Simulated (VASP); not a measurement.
# K2NaCl6 (Fm-3m) in VASP: single point with PBE

Aim: the single point of K2NaCl6 with PBE.

Everything below comes from runs of VASP 6.6.1. Logs are shortened: lines on timing, memory, paths and dates and some standing lists are left out, and cuts for length are marked.

## 1. The cell of the first run

The structure is cubic, space group Fm-3m (No. 225). Conventional cell: a = 9.828 Å, b = 9.828 Å, c = 9.828 Å, α = 90.00°, β = 90.00°, γ = 90.00°. K (site symmetry -43m) has 12 Cl at 3.48 Å and 4 Na at 4.26 Å within 4.6 Å. Within 3.1 Å of Cl (site symmetry 4mm) lie 1 Na at 2.36 Å. Na (site symmetry m-3m) has 6 Cl at 2.36 Å within 3.1 Å.

## 2. Single point, PBE

Contents of INCAR:

```
PREC     = Accurate       # precision mode
ENCUT    = 500            # plane-wave cutoff, eV
EDIFF    = 1E-6           # SCF threshold, eV
ISMEAR   = 1              # smearing method
SIGMA    = 0.011          # smearing width, eV
LREAL    = F              # projectors in reciprocal space
LASPH    = T              # aspherical terms in the spheres
NELM     = 120            # most SCF steps
ALGO     = Normal         # electronic algorithm
ISIF     = 2              # what is computed and relaxed
LWAVE    = F              # write WAVECAR
LCHARG   = T              # write CHGCAR
GGA      = PE             # functional
LELF     = T              # ELF
LVHAR    = T            
NBANDS   = 44             # bands
GGA_COMPAT= F
```

Contents of KPOINTS:

```
regular mesh
0
Gamma
  5 5 5
```

Contents of POSCAR:

```
K2NaCl6
1.0
    0.0000000000      4.9141650000      4.9141650000
    4.9141650000      0.0000000000      4.9141650000
    4.9141650000      4.9141650000      0.0000000000
K Cl Na
2 6 1
Direct
    0.2500000000      0.2500000000      0.2500000000
    0.7500000000      0.7500000000      0.7500000000
    0.7600000000      0.2400000000      0.2400000000
    0.2400000000      0.7600000000      0.2400000000
    0.2400000000      0.7600000000      0.7600000000
    0.7600000000      0.2400000000      0.7600000000
    0.2400000000      0.2400000000      0.7600000000
    0.7600000000      0.7600000000      0.2400000000
    0.0000000000      0.0000000000      0.0000000000
```

Potentials or basis: VASP PAW PBE potentials, release 64 (K_sv, Cl, Na_pv).

Started as:

```
> cat potpaw_PBE.64/K_sv/POTCAR potpaw_PBE.64/Cl/POTCAR potpaw_PBE.64/Na_pv/POTCAR > POTCAR
> mpirun -np 1 vasp_std > vasp.out
```

OUTCAR:

```text
PREC = Accurate
   ENCUT = 500
   EDIFF = 1E-6
   ISMEAR = 1
   LREAL = F
   LASPH = T
   NELM = 120
   ISIF = 2
   GGA = PE

 ion  position               nearest neighbor table
   1  0.250  0.250  0.250-
   2  0.750  0.750  0.750-
   3  0.760  0.240  0.240-   9 2.36
   4  0.240  0.760  0.240-   9 2.36
   5  0.240  0.760  0.760-   9 2.36
   6  0.760  0.240  0.760-   9 2.36
   7  0.240  0.240  0.760-   9 2.36
   8  0.760  0.760  0.240-   9 2.36
   9  0.000  0.000  0.000-   3 2.36   4 2.36   5 2.36   6 2.36   7 2.36   8 2.36

  LATTYP: Found a face centered cubic cell.
 ALAT       =     9.8283300000

  Lattice vectors:

 A1 = (   0.0000000000,   4.9141650000,   4.9141650000)
 A2 = (   4.9141650000,   0.0000000000,   4.9141650000)
 A3 = (   4.9141650000,   4.9141650000,   0.0000000000)

Analysis of symmetry for initial positions (statically):
=====================================================================
 Subroutine PRICEL returns:
 Original cell was already a primitive cell.

 Routine SETGRP: Setting up the symmetry group for a
 face centered cubic supercell.

 Subroutine GETGRP returns: Found 48 space group operations
 (whereof 48 operations were pure point group operations)
 out of a pool of 48 trial point group operations.

The static configuration has the point symmetry O_h .

Analysis of symmetry for dynamics (positions and initial velocities):
=====================================================================
 Subroutine PRICEL returns:
 Original cell was already a primitive cell.

 Routine SETGRP: Setting up the symmetry group for a
 face centered cubic supercell.

 Subroutine GETGRP returns: Found 48 space group operations
 (whereof 48 operations were pure point group operations)
 out of a pool of 48 trial point group operations.

The dynamic configuration has the point symmetry O_h .

 Subroutine INISYM returns: Found 48 space group operations
 (whereof 48 operations are pure point group operations),
 and found     1 'primitive' translations

----------------------------------------------------------------------------------------

                                     Primitive cell

  volume of cell :     237.3445

  direct lattice vectors                    reciprocal lattice vectors
     0.000000000  4.914165000  4.914165000    -0.101746685  0.101746685  0.101746685
     4.914165000  0.000000000  4.914165000     0.101746685 -0.101746685  0.101746685
     4.914165000  4.914165000  0.000000000     0.101746685  0.101746685 -0.101746685

  length of vectors
     6.949678791  6.949678791  6.949678791     0.176230429  0.176230429  0.176230429

  position of ions in fractional coordinates (direct lattice)
     0.250000000  0.250000000  0.250000000
     0.750000000  0.750000000  0.750000000
     0.760000000  0.240000000  0.240000000
     0.240000000  0.760000000  0.240000000
     0.240000000  0.760000000  0.760000000
     0.760000000  0.240000000  0.760000000
     0.240000000  0.240000000  0.760000000
     0.760000000  0.760000000  0.240000000
     0.000000000  0.000000000  0.000000000

  ion indices of the primitive-cell ions
   primitive index   ion index
                 1           1
                 2           2
                 3           3
                 4           4
                 5           5
                 6           6
                 7           7
                 8           8
                 9           9

----------------------------------------------------------------------------------------

 KPOINTS: regular mesh

Automatic generation of k-mesh.
 Grid dimensions read from file:
 generate k-points for:    5    5    5

 Generating k-lattice:

  Cartesian coordinates                     Fractional coordinates (reciprocal lattice)
    -0.020349337  0.020349337  0.020349337     0.200000000  0.000000000  0.000000000
     0.020349337 -0.020349337  0.020349337     0.000000000  0.200000000  0.000000000
     0.020349337  0.020349337 -0.020349337     0.000000000  0.000000000  0.200000000

  Length of vectors
     0.035246086  0.035246086  0.035246086

  Shift w.r.t. Gamma in fractional coordinates (k-lattice)
     0.000000000  0.000000000  0.000000000

 Subroutine IBZKPT returns following result:
 ===========================================

 Found     10 irreducible k-points:

 Following reciprocal coordinates:
            Coordinates               Weight
  0.000000  0.000000  0.000000      1.000000
  0.200000  0.000000  0.000000      8.000000
  0.400000  0.000000  0.000000      8.000000
  0.200000  0.200000  0.000000      6.000000
  0.400000  0.200000  0.000000     24.000000
 -0.400000  0.200000  0.000000     24.000000
 -0.200000  0.200000  0.000000     12.000000
  0.400000  0.400000  0.000000      6.000000
 -0.400000  0.400000  0.000000     12.000000
 -0.400000  0.400000  0.200000     24.000000
   k-points           NKPTS =     10   k-points in BZ     NKDIM =     10   number of bands    NBANDS=     44
   number of dos      NEDOS =    301   number of ions     NIONS =      9
   total plane-waves  NPLWV = 157464
   dimension x,y,z NGX =    54 NGY =   54 NGZ =   54
   dimension x,y,z NGXF=   108 NGYF=  108 NGZF=  108
   ions per type =               2   6   1
   NGX,Y,Z   is equivalent  to a cutoff of  12.92, 12.92, 12.92 a.u.
   NGXF,Y,Z  is equivalent  to a cutoff of  25.84, 25.84, 25.84 a.u.
 SYSTEM =  unknown system
   PREC   = accura    normal or accurate (medium, high low for compatibility)
   ISTART =      0    job   : 0-new  1-cont  2-samecut
   ICHARG =      2    charge: 1-file 2-atom 10-const
   ISPIN  =      1    spin polarized calculation?
   LNONCOLLINEAR =      F non collinear calculations
   LSORBIT =      F    spin-orbit coupling
   LASPH  =      T    aspherical Exc in radial PAW
   ENCUT  =  500.0 eV  36.75 Ry    6.06 a.u.  12.67 12.67 12.67*2*pi/ulx,y,z
   NELM   =    120;   NELMIN=  2; NELMDL= -5     # of ELM steps
   EDIFF  = 0.1E-05   stopping-criterion for ELM
   LREAL  =      F    real-space projection
   EDIFFG = 0.1E-04   stopping-criterion for IOM
   NSW    =      0    number of steps for IOM
   IBRION =     -1    ionic relax: 0-MD 1-quasi-New 2-CG
   NFREE  =      0    steps in history (QN), initial steepest desc. (CG)
   ISIF   =      2    stress and relaxation
   ISYM   =      2    0-nonsym 1-usesym 2-fastsym
   POTIM  = 0.5000    time-step for ionic-motion
   TEBEG  =    0.0;   TEEND  =   0.0 temperature during run
   PSTRESS=    0.0 pullay stress
   NELECT =      67.0000    total number of electrons
   NUPDOWN=      -1.0000    fix difference up-down
   EMIN   =  10.00;   EMAX   =-10.00  energy-range for DOS
   EFERMI =   0.00;   METHOD = LEGACY
   ISMEAR =     1;   SIGMA  =   0.01  broadening in eV -4-tet -1-fermi 0-gaus
   EFERMI_NEDOS =   21; number of points for ismear=-14 and -15
   IALGO  =     38    algorithm
   IMIX   =      4    mixing-type and parameters
     AMIX     =   0.40;   BMIX     =  1.00
     AMIX_MAG =   1.60;   BMIX_MAG =  1.00
  volume/ion in A,a.u.               =      26.37       177.96
  Fermi-wavevector in a.u.,A,eV,Ry     =   1.073924  2.029421 15.691760  1.153312
  Thomas-Fermi vector in A             =   2.209737
   LORBIT       =      0    0 simple, 1 ext, 2 COOP (PROOUT), +10 PAW based schemes
   GGA     = PE    functional components
   LHFCALC =     F    Hartree Fock is set to
   AEXX    =    0.0000 exact exchange contribution
   IVDW    =     0    specifies the selected vdW correction
   LEPSILON=     F    determine dielectric tensor
   LRPA    =     F    only Hartree local field effects (RPA)
 non-spin polarized calculation
 Methfessel and Paxton  Order N= 1 SIGMA  =   0.01
  energy-cutoff  :      500.00
  volume of cell :      237.34
 maximum number of plane-waves:      6062
 NGX is ok and might be reduce to    54

 number of electron      67.0000003 magnetization

 Free energy of the ion-electron system (eV)
  ---------------------------------------------------
  ext. energy  EPLUGINS =         0.00000000
  ---------------------------------------------------
  free energy    TOTEN  =       -21.29287390 eV

  energy without entropy =      -21.29231841  energy(sigma->0) =      -21.29268874

 E-fermi :  -0.8447     XC(G=0):  -8.1468

 val. band max:       -0.8477404536   @ k =   0.4000   0.2000   0.0000
 cond. band min:      -0.8432468978   @ k =  -0.2000   0.2000   0.0000
 fundamental gap:      0.0044935558
 Fermi energy:        -0.8447323153

 k-point     1 :       0.0000    0.0000    0.0000
  band No.  band energies     occupation
      1     -28.5674      2.00000
      2     -28.5649      2.00000
      3     -20.9690      2.00000
      4     -20.9690      2.00000
      5     -20.9690      2.00000
      6     -14.2709      2.00000
[... 36 lines left out ...]
     43       7.6082      0.00000
     44       7.6082      0.00000

 k-point     2 :       0.2000    0.0000    0.0000
  band No.  band energies     occupation
      1     -28.5671      2.00000
      2     -28.5651      2.00000
      3     -20.9691      2.00000
      4     -20.9690      2.00000
      5     -20.9690      2.00000
      6     -14.2357      2.00000
[... 36 lines left out ...]
     43       7.8365      0.00000
     44       7.8902      0.00000

 k-point     3 :       0.4000    0.0000    0.0000
  band No.  band energies     occupation
      1     -28.5664      2.00000
      2     -28.5657      2.00000
      3     -20.9692      2.00000
      4     -20.9690      2.00000
      5     -20.9690      2.00000
      6     -14.1541      2.00000
[... 36 lines left out ...]
     43       8.2413      0.00000
     44       8.5605      0.00000

 k-point     4 :       0.2000    0.2000    0.0000
  band No.  band energies     occupation
      1     -28.5670      2.00000
      2     -28.5651      2.00000
      3     -20.9690      2.00000
      4     -20.9690      2.00000
      5     -20.9690      2.00000
      6     -14.2255      2.00000
[... 36 lines left out ...]
     43       7.8264      0.00000
     44       8.0374      0.00000

 k-point     5 :       0.4000    0.2000    0.0000
  band No.  band energies     occupation
      1     -28.5666      2.00000
      2     -28.5655      2.00000
      3     -20.9691      2.00000
      4     -20.9690      2.00000
      5     -20.9690      2.00000
      6     -14.1604      2.00000
[... 36 lines left out ...]
     43       8.3197      0.00000
     44       8.4982      0.00000

 k-point     6 :      -0.4000    0.2000    0.0000
  band No.  band energies     occupation
      1     -28.5661      2.00000
      2     -28.5660      2.00000
      3     -20.9692      2.00000
      4     -20.9690      2.00000
      5     -20.9690      2.00000
      6     -14.1190      2.00000
[... 36 lines left out ...]
     43       8.5479      0.00000
     44       8.8872      0.00000

 k-point     7 :      -0.2000    0.2000    0.0000
  band No.  band energies     occupation
      1     -28.5667      2.00000
      2     -28.5654      2.00000
      3     -20.9691      2.00000
      4     -20.9690      2.00000
      5     -20.9690      2.00000
      6     -14.1840      2.00000
[... 36 lines left out ...]
     43       8.1710      0.00000
     44       8.2964      0.00000

 k-point     8 :       0.4000    0.4000    0.0000
  band No.  band energies     occupation
      1     -28.5665      2.00000
      2     -28.5656      2.00000
      3     -20.9691      2.00000
      4     -20.9691      2.00000
      5     -20.9691      2.00000
      6     -14.1345      2.00000
[... 36 lines left out ...]
     43       8.5695      0.00000
     44       8.6824      0.00000

 k-point     9 :      -0.4000    0.4000    0.0000
  band No.  band energies     occupation
      1     -28.5663      2.00000
      2     -28.5658      2.00000
      3     -20.9691      2.00000
      4     -20.9691      2.00000
      5     -20.9690      2.00000
      6     -14.1044      2.00000
[... 36 lines left out ...]
     43       8.5483      0.00000
     44       9.0792      0.00000

 k-point    10 :      -0.4000    0.4000    0.2000
  band No.  band energies     occupation
      1     -28.5663      2.00000
      2     -28.5658      2.00000
      3     -20.9691      2.00000
      4     -20.9691      2.00000
      5     -20.9690      2.00000
      6     -14.1096      2.00000
[... 36 lines left out ...]
     43       8.6977      0.00000
     44       8.9179      0.00000

------------------------ aborting loop because EDIFF is reached ----------------------------------------

  FORCE on cell =-STRESS in cart. coord.  units (eV):
  Direction    XX          YY          ZZ          XY          YZ          ZX
  --------------------------------------------------------------------------------------
  -------------------------------------------------------------------------------------
  Total        5.9642378      5.9642378      5.9642378     -0.0000000      0.0000000      0.0000000
  in kB       40.2611645     40.2611645     40.2611645     -0.0000000      0.0000000      0.0000000
  external PRESSURE =      40.2611645 kB  Pullay stress =       0.0000000 kB

 VOLUME and BASIS-vectors are now :
 -----------------------------------------------------------------------------
  energy-cutoff  :      500.00
  volume of cell :      237.34
      direct lattice vectors                 reciprocal lattice vectors
     0.000000000  4.914165000  4.914165000    -0.101746685  0.101746685  0.101746685
     4.914165000  0.000000000  4.914165000     0.101746685 -0.101746685  0.101746685
     4.914165000  4.914165000  0.000000000     0.101746685  0.101746685 -0.101746685

 POSITION                                       TOTAL-FORCE (eV/Angst)
 -----------------------------------------------------------------------------------
      2.45708      2.45708      2.45708         0.000000      0.000000     -0.000000
      7.37125      7.37125      7.37125         0.000000     -0.000000      0.000000
      2.35880      4.91416      4.91416         1.600924     -0.000000      0.000000
      4.91416      2.35880      4.91416         0.000000      1.600924      0.000000
      7.46953      4.91416      4.91416        -1.600924     -0.000000      0.000000
      4.91416      7.46953      4.91416         0.000000     -1.600924      0.000000
      4.91416      4.91416      2.35880         0.000000     -0.000000      1.600924
      4.91416      4.91416      7.46953         0.000000     -0.000000     -1.600924
      0.00000      0.00000      0.00000         0.000000     -0.000000      0.000000
 -----------------------------------------------------------------------------------
    total drift:                                0.000000      0.000000     -0.000000

  FREE ENERGIE OF THE ION-ELECTRON SYSTEM (eV)
  ---------------------------------------------------
  free  energy   TOTEN  =       -21.2928738994 eV

  energy  without entropy=      -21.2923184131  energy(sigma->0) =      -21.29268874
```

Run time: 2.5 min. Hardware: 1 thread of Intel Xeon Platinum 8259CL at 2.50GHz (Skylake/Cascade Lake), shared host; peak memory 0.42 GiB.

What came out:

```
Free energy            : -21.2929 eV
Pressure               : 4.0 GPa
Largest force          : 1.601 eV/Å
Band gap on the k mesh : zero (an odd number of electrons rules out a gap without spin polarisation)
```

Forces in eV/Å, atoms in the order of the input:
```
K    0.000  0.000  0.000
K    0.000  0.000  0.000
Cl   1.601  0.000  0.000
Cl   0.000  1.601  0.000
Cl  -1.601  0.000  0.000
Cl   0.000 -1.601  0.000
Cl   0.000  0.000  1.601
Cl   0.000  0.000 -1.601
Na   0.000  0.000  0.000
```

Caveat: the cell stands under pressure; an odd number of electrons without spin polarisation forces a metal; a magnetic or distorted state may lie lower.
